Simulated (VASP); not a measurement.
Input of a VASP 6.6.1 run:

POSCAR

```
Sr
1.0
    4.3100002207      0.0000000000      0.0000000000
   -2.1550001104      3.7325696814      0.0000000000
    0.0000000000      0.0000000000      6.9442500000
Sr
2
Direct
    0.3333333333      0.6666666667      0.2500000000
    0.6666666667      0.3333333333      0.7500000000
```

Contents of INCAR.step1:

```
PREC = Accurate ; ENCUT = 520
ISMEAR = 0 ; SIGMA = 0.15
LREAL = F ; LASPH = T
NELM = 80 ; NBANDS = 17
GGA = PE ; ALGO = Normal
EDIFF = 1E-4 ; LWAVE = T
LCHARG = F
```

INCAR.step2

```
PREC = Accurate ; ENCUT = 520
EDIFF = 1E-7 ; ISMEAR = 0
SIGMA = 0.15 ; LREAL = F
LASPH = T ; NELM = 80
ALGO = Normal ; ISIF = 2
LWAVE = F ; LCHARG = F
METAGGA = R2SCAN ; LMIXTAU = T
NBANDS = 17 ; ISTART = 1
```

Contents of KPOINTS:

```
Automatic mesh
0
Gamma
  12 12 8
```

Potentials or basis: VASP PAW PBE potentials, release 64 (Sr_sv).

Run with:

```sh
$ cat potpaw_PBE.64/Sr_sv/POTCAR > POTCAR
$ cp INCAR.step1 INCAR
$ mpirun -np 1 vasp_std > vasp.out
$ cp INCAR.step2 INCAR
$ mpirun -np 1 vasp_std > vasp.out
```

Q: Predict the pressure.

A: 0.3 GPa.

Q: Predict the band gap on the k mesh.

A: Zero (bands 10 and 11 overlap by 0.43 eV).

Stress tensor (GPa, compression positive):
```
0.14 0.00 0.00
0.00 0.14 0.00
0.00 0.00 0.67
```

Caveat: the cell differs from its parent crystal (strain +0.000 along x and y, -0.015 along z); the PAW data sets were made with another functional, which shifts forces and pressure a little.

Run time: the r2SCAN single point behind this (2 atoms in its input) took 5.5 min on one MPI rank of AMD EPYC 9R45 (Zen 5). The host was shared with other jobs, which can slow a run.
